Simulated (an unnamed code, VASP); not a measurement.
**One calculation of HfO2, two programs**

```
Hf O
1.0
     5.11800    0.00000    0.00000
     0.00000    5.18570    0.00000
    -0.85866    0.00000    5.21387
Hf O
4 8
Direct
  0.27670 0.04188 0.20813
  0.72330 0.54188 0.29187
  0.72330 0.95812 0.79187
  0.27670 0.45812 0.70813
  0.44655 0.75838 0.48027
  0.55345 0.25838 0.01973
  0.55345 0.24162 0.51973
  0.44655 0.74162 0.98027
  0.07264 0.33925 0.33894
  0.92736 0.83925 0.16106
  0.92736 0.66075 0.66106
  0.07264 0.16075 0.83894
```

Alike in both runs: functional PBE; k mesh 6 × 6 × 6; occupations fermi-dirac, width 0.02 eV; no spin polarisation.

The unnamed code relaxed the structure, and its values are those at the end. VASP's run is a single point on that final structure, the one shown.

|  | VASP | unnamed code |
| --- | --- | --- |
| version | VASP 6.6.1 | unnamed code |
| potentials or method | VASP PAW PBE potentials, release 64 (Hf_pv, O) | plane-wave PAW, scalar-relativistic |
| plane-wave cutoff (eV) | 520 | 420 |
| valence electrons in the cell | 88 | 152 |

The unnamed code gave:

| Property | Result |
| --- | --- |
| gap on the k mesh at the Fermi level (eV) | 4.06 |
| pressure (GPa) | 4.9 |
| rms of the force components (eV/Å) | 0.000 |

Q: Which values does VASP return?

A: gap on the k mesh at the Fermi level (eV): 4.02; pressure (GPa): 1.7; rms of the force components (eV/Å): 0.034.

VASP's potentials hold 88 valence electrons a cell and the unnamed code's 152, so a difference there can come from the potentials and not from the codes. The unnamed code's warnings: stress scf threshold loose.

Neither program's run includes spin-orbit coupling.

Cost of the runs:

- unnamed code: 61 s of wall time on 4 threads of an Intel Xeon Platinum 8375C (Ice Lake), started by `dft run input.yaml --threads 4 --pin off --max-ram 8192MiB --backend cpu --events-out ev --progress --plain --runs-dir out`.

Each run was timed once on a host shared with other jobs, which can slow it. The unnamed code's time covers its whole relaxation, of 6 steps. The unnamed code was a development build.
